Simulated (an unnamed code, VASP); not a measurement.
## LiBr in VASP and in the unnamed code

```
CELL_PARAMETERS angstrom
0.00000 2.71347 2.71347
2.71347 0.00000 2.71347
2.71347 2.71347 0.00000
ATOMIC_POSITIONS crystal
Br 0.50000 0.50000 0.50000
Li 0.00000 0.00000 0.00000
```

Alike in both runs: task single point; functional r2SCAN; k mesh 8 × 8 × 8; occupations fermi-dirac, width 0.05 eV; no spin polarisation.

|  | VASP | unnamed code |
| --- | --- | --- |
| version | VASP 6.6.1 | unnamed code |
| potentials or method | VASP PAW PBE potentials, release 64 (Br, Li_sv) | unnamed-code PAW |
| plane-wave cutoff (eV) | 830 | 500 |
| valence electrons in the cell | 10 | 10 |

|  | VASP | unnamed code | unnamed code less VASP |
| --- | --- | --- | --- |
| gap on the k mesh at the Fermi level (eV) | 6.08 | 6.02 | -0.055 |
| least direct gap on the mesh (eV) | 6.08 | 6.02 | -0.055 |
| pressure (GPa) | 0.4 | 0.9 | +0.44 |

VASP's potentials were made for PBE, not for r2SCAN. With one functional, cell and mesh, what is left measures potentials, basis and numerics.

How long it took:

- unnamed code: 1.2 s of wall time on 2 threads of an Arm Neoverse V2, started by `dft run input.yaml --threads 2 --pin off --max-ram 5632MiB --backend cpu --events-out ev --progress --plain --runs-dir out`.

Each run was timed once on a host shared with other jobs, which can slow it. A run may also have computed things that aren't shown. The unnamed code was a development build.
